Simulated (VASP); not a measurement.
# HPt4 in VASP: further runs

Runs on HPt4. Level: PBE. Tasks: single point.

Everything below comes from runs of VASP 6.6.1. Logs are shortened: lines on timing, memory, paths and dates and some standing lists are left out, and cuts for length are marked.

**1. The cell of the first run**

The cell holds a slab with vacuum, 5 atoms: a = 2.807 Å, b = 3.970 Å, c = 21.155 Å, α = 90.00°, β = 90.00°, γ = 90.00°.

**2. Single point, PBE, collinear spin**

INCAR

```
PREC = Accurate
ENCUT = 520
EDIFF = 1E-6
ISMEAR = 0
SIGMA = 0.1
LREAL = F
LASPH = T
NELM = 150
ALGO = Normal
ISIF = 2
LWAVE = F
LCHARG = F
ISPIN = 2
MAGMOM = 0 0 0 0 1
LORBIT = 11
LMAXMIX = 4
LDIPOL = T
IDIPOL = 3
DIPOL = 0.5 0.5 0.317
GGA = PE
NBANDS = 32
```

KPOINTS

```
Automatic mesh
0
Gamma
  9 7 1
```

POSCAR

```
HPt4
1.0
    2.8071640675      0.0000000000      0.0000000000
    0.0000000000      3.9699294961      0.0000000000
    0.0000000000      0.0000000000     21.1553936849
Pt H
4 1
Direct
    0.5000000000      0.5000000000      0.1890770770
    0.0000000000      0.0000000000      0.2554233740
    0.5000000000      0.5000000000      0.3268881911
    0.0000000000      0.0000000000      0.3854994999
    0.3750000000      0.3750000000      0.4256783787
```

Potentials or basis: VASP PAW PBE potentials, release 64 (Pt, H).

Run with:

```bash
$ cat potpaw_PBE.64/Pt/POTCAR potpaw_PBE.64/H/POTCAR > POTCAR
$ mpirun -np 1 vasp_std > vasp.out
```

OUTCAR:

```text
PREC = Accurate
   ENCUT = 520
   EDIFF = 1E-6
   ISMEAR = 0
   LREAL = F
   LASPH = T
   NELM = 150
   ISIF = 2
   ISPIN = 2
   LORBIT = 11
   GGA = PE

 ion  position               nearest neighbor table
   1  0.500  0.500  0.189-   2 2.81   2 2.81   2 2.81   2 2.81   3 2.92
   2  0.000  0.000  0.255-   4 2.75   1 2.81   1 2.81   1 2.81   1 2.81   3 2.86   3 2.86   3 2.86
                             3 2.86
   3  0.500  0.500  0.327-   5 2.18   4 2.73   4 2.73   4 2.73   4 2.73   2 2.86   2 2.86   2 2.86
                             2 2.86   1 2.92
   4  0.000  0.000  0.385-   5 2.01   3 2.73   3 2.73   3 2.73   3 2.73   2 2.75
   5  0.375  0.375  0.426-   4 2.01   3 2.18

  LATTYP: Found a simple orthorhombic cell.
 ALAT       =     2.8071640675
 B/A-ratio  =     1.4142135624
 C/A-ratio  =     7.5362156170

  Lattice vectors:

 A1 = (   2.8071640675,   0.0000000000,   0.0000000000)
 A2 = (   0.0000000000,   3.9699294961,   0.0000000000)
 A3 = (   0.0000000000,   0.0000000000,  21.1553936849)

Analysis of symmetry for initial positions (statically):
=====================================================================
 Subroutine PRICEL returns:
 Original cell was already a primitive cell.

 Routine SETGRP: Setting up the symmetry group for a
 simple orthorhombic supercell.

 Subroutine GETGRP returns: Found  1 space group operations
 (whereof  1 operations were pure point group operations)
 out of a pool of  8 trial point group operations.

The static configuration has the point symmetry C_1 .

Analysis of symmetry for dynamics (positions and initial velocities):
=====================================================================
 Subroutine PRICEL returns:
 Original cell was already a primitive cell.

 Routine SETGRP: Setting up the symmetry group for a
 simple orthorhombic supercell.

 Subroutine GETGRP returns: Found  1 space group operations
 (whereof  1 operations were pure point group operations)
 out of a pool of  8 trial point group operations.

The dynamic configuration has the point symmetry C_1 .

Analysis of structural, dynamic, and magnetic symmetry:
=====================================================================
 Subroutine PRICEL returns:
 Original cell was already a primitive cell.

 Routine SETGRP: Setting up the symmetry group for a
 simple orthorhombic supercell.

 Subroutine GETGRP returns: Found  1 space group operations
 (whereof  1 operations were pure point group operations)
 out of a pool of  8 trial point group operations.

The overall configuration has the point symmetry C_1 .

 Subroutine INISYM returns: Found  1 space group operations
 (whereof  1 operations are pure point group operations),
 and found     1 'primitive' translations

----------------------------------------------------------------------------------------

                                     Primitive cell

  volume of cell :     235.7609

  direct lattice vectors                    reciprocal lattice vectors
     2.807164068  0.000000000  0.000000000     0.356231405  0.000000000  0.000000000
     0.000000000  3.969929496  0.000000000     0.000000000  0.251893642  0.000000000
     0.000000000  0.000000000 21.155393685     0.000000000  0.000000000  0.047269269

  length of vectors
     2.807164068  3.969929496 21.155393685     0.356231405  0.251893642  0.047269269

  position of ions in fractional coordinates (direct lattice)
     0.500000000  0.500000000  0.189077077
     0.000000000  0.000000000  0.255423374
     0.500000000  0.500000000  0.326888191
     0.000000000  0.000000000  0.385499500
     0.375000000  0.375000000  0.425678379

  ion indices of the primitive-cell ions
   primitive index   ion index
                 1           1
                 2           2
                 3           3
                 4           4
                 5           5

[... 51 lines left out ...]
  0.000000  0.428571  0.000000      2.000000
 [... further k-points ...]
   k-points           NKPTS =     32   k-points in BZ     NKDIM =     32   number of bands    NBANDS=     32
   number of dos      NEDOS =    301   number of ions     NIONS =      5
   total plane-waves  NPLWV = 115200
   dimension x,y,z NGX =    24 NGY =   30 NGZ =  160
   dimension x,y,z NGXF=    48 NGYF=   60 NGZF=  320
   ions per type =               4   1
   NGX,Y,Z   is equivalent  to a cutoff of  14.21, 12.56, 12.57 a.u.
   NGXF,Y,Z  is equivalent  to a cutoff of  28.43, 25.13, 25.15 a.u.
 SYSTEM =  unknown system
   PREC   = accura    normal or accurate (medium, high low for compatibility)
   ISTART =      0    job   : 0-new  1-cont  2-samecut
   ICHARG =      2    charge: 1-file 2-atom 10-const
   ISPIN  =      2    spin polarized calculation?
   LNONCOLLINEAR =      F non collinear calculations
   LSORBIT =      F    spin-orbit coupling
   LASPH  =      T    aspherical Exc in radial PAW
   ENCUT  =  520.0 eV  38.22 Ry    6.18 a.u.   5.22  7.38 39.34*2*pi/ulx,y,z
   NELM   =    150;   NELMIN=  2; NELMDL= -5     # of ELM steps
   EDIFF  = 0.1E-05   stopping-criterion for ELM
   LREAL  =      F    real-space projection
   EDIFFG = 0.1E-04   stopping-criterion for IOM
   NSW    =      0    number of steps for IOM
   IBRION =     -1    ionic relax: 0-MD 1-quasi-New 2-CG
   NFREE  =      0    steps in history (QN), initial steepest desc. (CG)
   ISIF   =      2    stress and relaxation
   ISYM   =      2    0-nonsym 1-usesym 2-fastsym
   POTIM  = 0.5000    time-step for ionic-motion
   TEBEG  =    0.0;   TEEND  =   0.0 temperature during run
   PSTRESS=    0.0 pullay stress
   NELECT =      41.0000    total number of electrons
   NUPDOWN=      -1.0000    fix difference up-down
   EMIN   =  10.00;   EMAX   =-10.00  energy-range for DOS
   EFERMI =   0.00;   METHOD = LEGACY
   ISMEAR =     0;   SIGMA  =   0.10  broadening in eV -4-tet -1-fermi 0-gaus
   EFERMI_NEDOS =   21; number of points for ismear=-14 and -15
   IALGO  =     38    algorithm
   IMIX   =      4    mixing-type and parameters
     AMIX     =   0.40;   BMIX     =  1.00
     AMIX_MAG =   1.60;   BMIX_MAG =  1.00
  volume/ion in A,a.u.               =      47.15       318.20
  Fermi-wavevector in a.u.,A,eV,Ry     =   0.913788  1.726809 11.360986  0.835009
  Thomas-Fermi vector in A             =   2.038340
   LORBIT       =     11    0 simple, 1 ext, 2 COOP (PROOUT), +10 PAW based schemes
   GGA     = PE    functional components
   LHFCALC =     F    Hartree Fock is set to
   AEXX    =    0.0000 exact exchange contribution
   IVDW    =     0    specifies the selected vdW correction
   LEPSILON=     F    determine dielectric tensor
   LRPA    =     F    only Hartree local field effects (RPA)
 spin polarized calculation
 Gauss-broadening in eV      SIGMA  =   0.10
  energy-cutoff  :      520.00
  volume of cell :      235.76
 maximum number of plane-waves:      6383
 NGX is ok and might be reduce to    24

 dipolmoment           0.000000      0.000000      0.199905 electrons x Angstroem

 number of electron      41.0000003 magnetization      -0.0000523

 number of electron      41.0000003 magnetization       0.0000270

 dipolmoment           0.000000      0.000000     -0.003974 electrons x Angstroem

 Free energy of the ion-electron system (eV)
  ---------------------------------------------------
  ext. energy  EPLUGINS =         0.00000000
  ---------------------------------------------------
  free energy    TOTEN  =       -24.85510242 eV

  energy without entropy =      -24.81053697  energy(sigma->0) =      -24.83281969

 E-fermi :  -1.1119     XC(G=0):  -4.5878

 val. band max:       -1.1213727403   @ k =   0.0000   0.0000   0.0000
 cond. band min:      -1.1109504094   @ k =   0.4444  -0.4286   0.0000
 fundamental gap:      0.0104223309
 Fermi energy:        -1.1118607385

 spin component 1

 k-point     1 :       0.0000    0.0000    0.0000
  band No.  band energies     occupation
      1      -9.8568      1.00000
      2      -7.7174      1.00000
      3      -7.1136      1.00000
      4      -6.5813      1.00000
      5      -6.0364      1.00000
      6      -5.1334      1.00000
[... 829 lines left out ...]
     31       6.7200      0.00000
     32       7.0801      0.00000

 [... further k-points ...]

 spin component 2

 k-point     1 :       0.0000    0.0000    0.0000
  band No.  band energies     occupation
      1      -9.8568      1.00000
      2      -7.7174      1.00000
      3      -7.1136      1.00000
      4      -6.5813      1.00000
      5      -6.0364      1.00000
      6      -5.1334      1.00000
[... 829 lines left out ...]
     31       6.6920      0.00000
     32       7.0548      0.00000

 [... further k-points ...]

------------------------ aborting loop because EDIFF is reached ----------------------------------------

 vacuum level on the upper side and lower side of the slab       (xc-potential included)        -0.205        -0.128

  FORCE on cell =-STRESS in cart. coord.  units (eV):
  Direction    XX          YY          ZZ          XY          YZ          ZX
  --------------------------------------------------------------------------------------
  -------------------------------------------------------------------------------------
  Total       -6.9052029     -5.5049659     -2.6576340     -0.5660397     -1.0158947     -0.0705572
  in kB      -46.9261934    -37.4105001    -18.0606782     -3.8466772     -6.9037900     -0.4794905
  external PRESSURE =     -34.1324572 kB  Pullay stress =       0.0000000 kB

 VOLUME and BASIS-vectors are now :
 -----------------------------------------------------------------------------
  energy-cutoff  :      520.00
  volume of cell :      235.76
      direct lattice vectors                 reciprocal lattice vectors
     2.807164068  0.000000000  0.000000000     0.356231405  0.000000000  0.000000000
     0.000000000  3.969929496  0.000000000     0.000000000  0.251893642  0.000000000
     0.000000000  0.000000000 21.155393685     0.000000000  0.000000000  0.047269269

 POSITION                                       TOTAL-FORCE (eV/Angst)
 -----------------------------------------------------------------------------------
      1.40358      1.98496      4.00000        -0.030456     -0.028324      1.053196
      0.00000      0.00000      5.40358        -0.049500     -0.176921     -1.124146
      1.40358      1.98496      6.91545        -0.043000      0.489628      0.165763
      0.00000      0.00000      8.15539         0.577588      0.907554      1.209318
      1.05269      1.48872      9.00539        -0.454631     -1.191936     -1.304130
 -----------------------------------------------------------------------------------
    total drift:                                0.000027      0.000018      0.000142

  FREE ENERGIE OF THE ION-ELECTRON SYSTEM (eV)
  ---------------------------------------------------
  free  energy   TOTEN  =       -24.8551024172 eV

  energy  without entropy=      -24.8105369700  energy(sigma->0) =      -24.83281969

 vacuum level on the upper side and lower side of the slab         4.155         4.225

 total charge

# of ion       s       p       d       tot
------------------------------------------
    1        0.588   0.316   8.051   8.955
    2        0.608   0.511   7.971   9.089
    3        0.608   0.555   7.990   9.154
    4        0.599   0.442   8.081   9.122
    5        0.396   0.011   0.000   0.406
--------------------------------------------------
tot          2.798   1.834  32.094  36.726

 magnetization (x)

# of ion       s       p       d       tot
------------------------------------------
    1        0.000   0.000   0.000   0.000
    2        0.000   0.000   0.000   0.000
    3        0.000   0.000   0.000   0.000
    4        0.000   0.000   0.000   0.000
    5        0.000   0.000   0.000   0.000
--------------------------------------------------
tot          0.000   0.000   0.000   0.000
```

Run time: 14 min. Hardware: 1 thread of Intel Xeon Platinum 8559C (Emerald Rapids), shared host; peak memory 0.63 GiB.

What came out:

| Quantity | Value |
| --- | --- |
| Free energy | -24.8551 eV |
| Largest force | 1.824 eV/Å |
| Net moment | 0.00 μB per cell |
| Valence electrons inside the program's atomic spheres | Pt 8.96, 9.09, 9.15, 9.12; H 0.41 |

Forces on the atoms (eV/Å):
```
Pt  -0.030 -0.028  1.053
Pt  -0.050 -0.177 -1.124
Pt  -0.043  0.490  0.166
Pt   0.578  0.908  1.209
H   -0.455 -1.192 -1.304
```

Levels at points of the mesh, in eV from the Fermi level:
Spin up:
| k point | band 17 | band 18 | band 19 | band 20 | band 21 | band 22 | band 23 | band 24 | band 25 | band 26 |
| --- | --- | --- | --- | --- | --- | --- | --- | --- | --- | --- |
| (0.00, 0.00, 0.00) | -1.01 | -0.83 | -0.64 | -0.31 | -0.19 | -0.01 | 0.35 | 2.75 | 3.62 | 5.01 |
Spin down:
| k point | band 18 | band 19 | band 20 | band 21 | band 22 | band 23 | band 24 | band 25 |
| --- | --- | --- | --- | --- | --- | --- | --- | --- |
| (0.00, 0.00, 0.00) | -0.83 | -0.64 | -0.31 | -0.19 | -0.01 | 0.35 | 2.75 | 3.61 |

Caveat: spin-orbit coupling is left out, which moves the levels of the heavy elements.

**3. Single point, PBE, collinear spin**

INCAR

```
SYSTEM = HPt4
  PREC = Accurate
  ENCUT = 520
  EDIFF = 1E-6
  ISMEAR = 0
  SIGMA = 0.1
  LREAL = .FALSE.
  LASPH = .TRUE.
  NELM = 150
  ALGO = Normal
  ISIF = 2
  LWAVE = .FALSE.
  LCHARG = .TRUE.
  ISPIN = 2
  MAGMOM = 0 0 0 0 1
  LORBIT = 11
  LMAXMIX = 4
  LDIPOL = .TRUE.
  IDIPOL = 3
  DIPOL = 0.5 0.5 0.307
  GGA = PE
  LELF = .TRUE.
  LVHAR = .TRUE.
  LVACPOTAV = .TRUE.
  NBANDS = 32
```

KPOINTS

```
Automatic mesh
0
G
  9 7 1
  0 0 0
```

Changes to POSCAR since step 2:

```diff
@@ -12,2 +12,2 @@
     0.0000000000      0.0000000000      0.3854994999
-    0.3750000000      0.3750000000      0.4256783787
+    0.3750000000      0.3750000000      0.3793544949
```

Potentials or basis: VASP PAW PBE potentials, release 64 (Pt, H).

Run with:

```bash
$ cat potpaw_PBE.64/Pt/POTCAR potpaw_PBE.64/H/POTCAR > POTCAR
$ mpirun -np 1 vasp_std > vasp.out
```

OUTCAR:

```text
SYSTEM = HPt4
   PREC = Accurate
   ENCUT = 520
   EDIFF = 1E-6
   ISMEAR = 0
   LREAL = .FALSE.
   LASPH = .TRUE.
   NELM = 150
   ISIF = 2
   ISPIN = 2
   LORBIT = 11
   GGA = PE

 ion  position               nearest neighbor table
   1  0.500  0.500  0.189-   2 2.81   2 2.81   2 2.81   2 2.81   3 2.92
   2  0.000  0.000  0.255-   4 2.75   1 2.81   1 2.81   1 2.81   1 2.81   3 2.86   3 2.86   3 2.86
                             3 2.86
   3  0.500  0.500  0.327-   5 1.27   4 2.73   4 2.73   4 2.73   4 2.73   2 2.86   2 2.86   2 2.86
                             2 2.86   1 2.92
   4  0.000  0.000  0.385-   5 1.83   3 2.73   3 2.73   3 2.73   3 2.73   2 2.75
   5  0.375  0.375  0.379-   3 1.27   4 1.83

  LATTYP: Found a simple orthorhombic cell.
 ALAT       =     2.8071640675
 B/A-ratio  =     1.4142135624
 C/A-ratio  =     7.5362156170
[... 1924 lines left out ...]
      1.40358      1.98496      4.00000         0.038061      0.035066      0.890794
      0.00000      0.00000      5.40358         0.057294      0.036103     -1.280339
      1.40358      1.98496      6.91545         3.265027      5.038358    -11.303986
      0.00000      0.00000      8.15539        -0.411453     -1.106903      0.485072
      1.05269      1.48872      8.02539        -2.948928     -4.002624     11.208458
 -----------------------------------------------------------------------------------
    total drift:                               -0.000013     -0.000025      0.000363

  FREE ENERGIE OF THE ION-ELECTRON SYSTEM (eV)
  ---------------------------------------------------
  free  energy   TOTEN  =       -23.3118770188 eV

  energy  without entropy=      -23.2724636122  energy(sigma->0) =      -23.29217032

 vacuum level on the upper side and lower side of the slab         4.064         4.442

 total charge

# of ion       s       p       d       tot
------------------------------------------
    1        0.590   0.313   8.066   8.969
    2        0.607   0.511   7.992   9.109
    3        0.720   0.695   8.297   9.712
    4        0.592   0.405   8.205   9.202
    5        0.679   0.133   0.000   0.812
--------------------------------------------------
tot          3.188   2.057  32.559  37.804

 magnetization (x)

# of ion       s       p       d       tot
------------------------------------------
    1       -0.000   0.000  -0.000  -0.000
    2        0.000   0.000  -0.000  -0.000
    3        0.000   0.000  -0.000  -0.000
    4        0.000   0.000   0.000   0.000
    5       -0.000  -0.000   0.000  -0.000
--------------------------------------------------
tot          0.000   0.000  -0.000  -0.000
```

stdout:

```text
POSCAR found type information on POSCAR PtH
 POSCAR found :  2 types and       5 ions
 scaLAPACK will be used
 LDA part: xc-table for (Slater+PW92), standard interpolation
 POSCAR, INCAR and KPOINTS ok, starting setup
 FFT: planning ... GRIDC
 FFT: planning ... GRID_SOFT
 FFT: planning ... GRID
 WAVECAR not read
 entering main loop
 -----------------------------------------------------------------------------
|                                                                             |
|           W    W    AA    RRRRR   N    N  II  N    N   GGGG   !!!           |
|           W    W   A  A   R    R  NN   N  II  NN   N  G    G  !!!           |
|           W    W  A    A  R    R  N N  N  II  N N  N  G       !!!           |
|           W WW W  AAAAAA  RRRRR   N  N N  II  N  N N  G  GGG   !            |
|           WW  WW  A    A  R   R   N   NN  II  N   NN  G    G                |
|           W    W  A    A  R    R  N    N  II  N    N   GGGG   !!!           |
|                                                                             |
|     Did not find any points to average over, which means that no vacuum     |
|     field-free region was found. Please increase the size of  your cell     |
|     in the dimension of the dipole correction to obtain accurate            |
|     workfunction values.                                                    |
|                                                                             |
 -----------------------------------------------------------------------------
```

Wall time 18 min (1 thread of Intel Xeon (Emerald Rapids), shared host); peak memory 0.64 GiB.

What came out:

```
Free energy                                           : -23.3119 eV
Largest force                                         : 12.799 eV/Å
Net moment                                            : 0.00 μB per cell
Valence electrons inside the program's atomic spheres : Pt 8.97, 9.11, 9.71, 9.20; H 0.81
```

Forces in eV/Å, atoms in the order of the input:
```
Pt    0.038   0.035   0.891
Pt    0.057   0.036  -1.280
Pt    3.265   5.038 -11.304
Pt   -0.411  -1.107   0.485
H    -2.949  -4.003  11.208
```

Caveat: spin-orbit coupling is left out, which moves the levels of the heavy elements.
